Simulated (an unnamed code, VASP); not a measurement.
**Ba in VASP and in the unnamed code**

The input INCAR:

```
SYSTEM = Ba
PREC     = Accurate       ! precision mode
ENCUT    = 520            ! plane-wave cutoff, eV
EDIFF    = 1E-6           ! SCF threshold, eV
ISMEAR   = -1             ! smearing method
SIGMA    = 0.1            ! smearing width, eV
LREAL    = .False.        ! projectors in reciprocal space
LASPH    = .True.         ! aspherical terms in the spheres
NELM     = 150            ! most SCF steps
ALGO     = Normal         ! electronic algorithm
ISIF     = 2              ! what is computed and relaxed
LWAVE    = .False.        ! write WAVECAR
LCHARG   = .True.         ! write CHGCAR
LNONCOLLINEAR= .True.         ! non-collinear magnetism
MAGMOM   = 0.354 0.354 0  ! initial moments
LORBIT   = 11             ! projections on sites
GGA      = RP             ! functional
IVDW     = 12             ! dispersion correction
LVHAR    = .True.       
NBANDS   = 21             ! bands
```

The input KPOINTS:

```
regular mesh
0
Gamma
  6 6 6
  0 0 0
```

POSCAR

```
Ba
1.0
   -2.5394840457      2.5394840457      2.5394840457
    2.5394840457     -2.5394840457      2.5394840457
    2.5394840457      2.5394840457     -2.5394840457
Ba
1
Direct
    0.0000000000      0.0000000000      0.0000000000
```

File input.yaml:

```yaml
crystal:
  lattice:
    - [-2.5394840457, 2.5394840457, 2.5394840457]
    - [2.5394840457, -2.5394840457, 2.5394840457]
    - [2.5394840457, 2.5394840457, -2.5394840457]
  atoms:
    - { symbol: Ba, position: [0.0, 0.0, 0.0], spin: 0.501, spin_axis: [0.707107, 0.707107, 0.0] }
kpoints:
  mp_grid: { grid: [6, 6, 6] }
scf:
  occupations: { method: fermi_dirac, width: 0.1 }
hamiltonian:
  xc: rpbe
  dispersion: d3bj
  pseudopotentials: { kind: all_electron, lapw: { basis_error: 0.002 } }
magnetization:
  noncollinear: true
output:
  forces: true
  stress: true
  eigenvalues: true
```

Change from the starting cell: volume scaled by 1.04.

Alike in both runs: task single point; functional RPBE; dispersion D3(BJ); k mesh 6 × 6 × 6; occupations fermi-dirac, width 0.1 eV; non-collinear spin.

```csv
,VASP,unnamed code
version,VASP 6.6.1,unnamed code
potentials or method,"VASP PAW PBE potentials, release 64 (Ba_sv), cutoff 520 eV","all-electron LAPW, scalar-relativistic"
```

```csv
,VASP,unnamed code,unnamed code less VASP
gap on the k mesh at the Fermi level (eV),none,none,-
pressure (GPa),-5.4,-5.4,-0.04
net moment per atom (μB),0.00,0.00,0.000
```

VASP's potentials were made for PBE, not for RPBE. A gap of «none» marks a metal or a gap that the smearing closes. The unnamed code ran all-electron here, and VASP with PAW potentials.

Neither program's run includes spin-orbit coupling. Noted on the unnamed code's run: the k mesh is thin for a metal, which can move the energy by tens of meV per atom.

Cost of the runs:

|  | VASP | unnamed code |
| --- | --- | --- |
| wall time | not given | 8.4 s |
| run on | 1 core | 1 thread |
| processor | Intel Xeon Platinum 8375C (Ice Lake) | Intel Xeon Platinum 8488C (Sapphire Rapids) |
| launch command | `mpirun -np 1 vasp_ncl > vasp.out` | `dft run input.yaml --threads 1 --pin off --max-ram 2560MiB --backend cpu --events-out ev --progress --plain --runs-dir out` |

Each time is that of a single run on a shared host, so it is rough. A time includes anything else that the run computed. The unnamed code was a development build. These times show the scale of the cost.
